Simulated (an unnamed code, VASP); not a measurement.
# One calculation of Zn2C3, two programs

File INCAR:

```
  PREC = Accurate
  ENCUT = 600
  EDIFF = 1E-7
  ISMEAR = 0
  SIGMA = 0.1
  LREAL = False
  LASPH = True
  NELM = 100
  ALGO = Normal
  ISIF = 3
  LWAVE = False
  LCHARG = False
  GGA = PE
  IBRION = 2
  NSW = 100
  EDIFFG = -0.01
```

Contents of KPOINTS:

```
regular mesh
0
Gamma
  18 18 6
```

File POSCAR:

```
Zn2C3
1.0
    2.6808380481      0.0000000000      0.0000000000
   -1.3404190241      2.3216738531      0.0000000000
    0.0000000000      0.0000000000      7.5728247281
Zn C
2 3
Direct
    0.3333333333      0.6666666667      0.1968979192
    0.6666666667      0.3333333333      0.8031020808
    0.0000000000      0.0000000000      0.0000000000
    0.3333333333      0.6666666667      0.4771143495
    0.6666666667      0.3333333333      0.5228856505
```

Input for the unnamed code:

```yaml
crystal:
  lattice:
    - [2.6808380481, 0.0, 0.0]
    - [-1.3404190241, 2.3216738531, 0.0]
    - [0.0, 0.0, 7.5728247281]
  atoms:
    - { symbol: Zn, position: [0.3333333333, 0.6666666667, 0.1968979192] }
    - { symbol: Zn, position: [0.6666666667, 0.3333333333, 0.8031020808] }
    - { symbol: C, position: [0.0, 0.0, 0.0] }
    - { symbol: C, position: [0.3333333333, 0.6666666667, 0.4771143495] }
    - { symbol: C, position: [0.6666666667, 0.3333333333, 0.5228856505] }
basis:
  ecutwfc: 420
kpoints:
  mp_grid: { grid: [18, 18, 6] }
hamiltonian:
  xc: pbe
scf:
  occupations: { method: gaussian, width: 0.1 }
output:
  forces: true
  stress: true
  eigenvalues: true
relax:
  adjacent_minimum: "off"
  f_tol: 0.01
  max_steps: 80
  cell: { stress_tol: 0.05 }
```

Alike in both runs: task relaxation of cell and atoms; functional PBE; k mesh 18 × 18 × 6; occupations gaussian, width 0.1 eV; no spin polarisation.

```csv
,VASP,unnamed code
version,VASP 6.6.1,unnamed code
potentials or method,"VASP PAW PBE potentials, release 64 (Zn, C)","scalar-relativistic, plane waves, PAW"
plane-wave cutoff (eV),600,420
valence electrons in the cell,36,36
```

|  | VASP | unnamed code | unnamed code less VASP |
| --- | --- | --- | --- |
| gap on the k mesh at the Fermi level, each at its own relaxed structure (eV) | none | none | - |
| relaxed volume (Å³/atom) | 9.46 | 9.44 | -0.026 |
| relaxed length of the cell vector where the two differ most in proportion (Å) | 7.642 | 7.608 | -0.0337 |

A gap of «none» marks a metal or a gap that the smearing closes.

Cost of the runs:

|  | unnamed code | VASP |
| --- | --- | --- |
| wall time | 82 s | not given |
| run on | 1 thread | 1 core |
| processor | Arm Neoverse V2 | Intel Xeon 6975P-C (Granite Rapids) |
| launch command | `dft run input.yaml --threads 1 --pin off --max-ram 2560MiB --backend cpu --events-out ev --progress --plain --runs-dir out` | `mpirun -np 1 vasp_std > vasp.out` |

Each run was timed once on a shared host, so it is rough. The unnamed code's time covers its whole relaxation, of 7 steps. The unnamed code was a development build.
